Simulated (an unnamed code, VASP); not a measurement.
**Two plane-wave programs on InP**

The input INCAR:

```
SYSTEM = InP
ALGO = Normal
EDIFF = 1E-7
ENCUT = 520
GGA = CA
ISIF = 2
ISMEAR = 0
LASPH = .True.
LCHARG = .False.
LREAL = .False.
LWAVE = .False.
NBANDS = 16
NELM = 100
PREC = Accurate
SIGMA = 0.01
```

The input KPOINTS:

```
k-points
0
Gamma
  4 4 4
  0 0 0
```

POSCAR

```
InP
1.0
    0.0081000000      3.0755200000      2.9481400000
    2.9108200000      0.0869400000      2.8693000000
    2.9355600000      3.0214200000      0.0622000000
In P
1 1
Direct
    0.9929800000      0.0345700000      0.9994200000
    0.2156629802      0.2733161698      0.2837096823
```

Input for the unnamed code:

```yaml
crystal:
  lattice:
    - [0.0081, 3.07552, 2.94814]
    - [2.91082, 0.08694, 2.8693]
    - [2.93556, 3.02142, 0.0622]
  atoms:
    - { symbol: In, position: [0.99298, 0.03457, 0.99942] }
    - { symbol: P, position: [0.21566298017148036, 0.27331616979597684, 0.2837096823417289] }
basis:
  ecutwfc: 540.0
  xc_grid: 2
kpoints:
  mp_grid:
    grid: [4, 4, 4]
hamiltonian:
  xc: lda
scf:
  convergence:
    dr2_threshold: 1.0e-09
  occupations:
    method: fixed
output:
  forces: true
  stress: true
```

Alike in both runs: task single point; functional LDA; k mesh 4 × 4 × 4; no spin polarisation.

```csv
,VASP,unnamed code
version,VASP 6.6.1,unnamed code
potentials or method,"VASP PAW LDA potentials, release 64 (In_d, P), cutoff 520 eV","plane waves, PAW"
occupations,"gaussian, width 0.01 eV",fixed
valence electrons in the cell,18,18
```

VASP gave:

| Property | Result |
| --- | --- |
| pressure (GPa) | -0.3 |
| traceless stress, the component that is largest in VASP (GPa) | -4.75 |
| rms of the force components (eV/Å) | 0.754 |

Question: Estimate the unnamed code's values.

Answer: Pressure (GPa): -0.3; traceless stress, the component that is largest in VASP (GPa): -4.75; rms of the force components (eV/Å): 0.758.

LDA's correlation is that of Perdew and Zunger in VASP and of Perdew and Wang (1992) in the unnamed code. Atom by atom the forces differ by 0.004 eV/Å (rms over components). The unnamed code's warnings: stress scf threshold loose.

The k mesh is coarse, so the values compare programs but aren't converged.
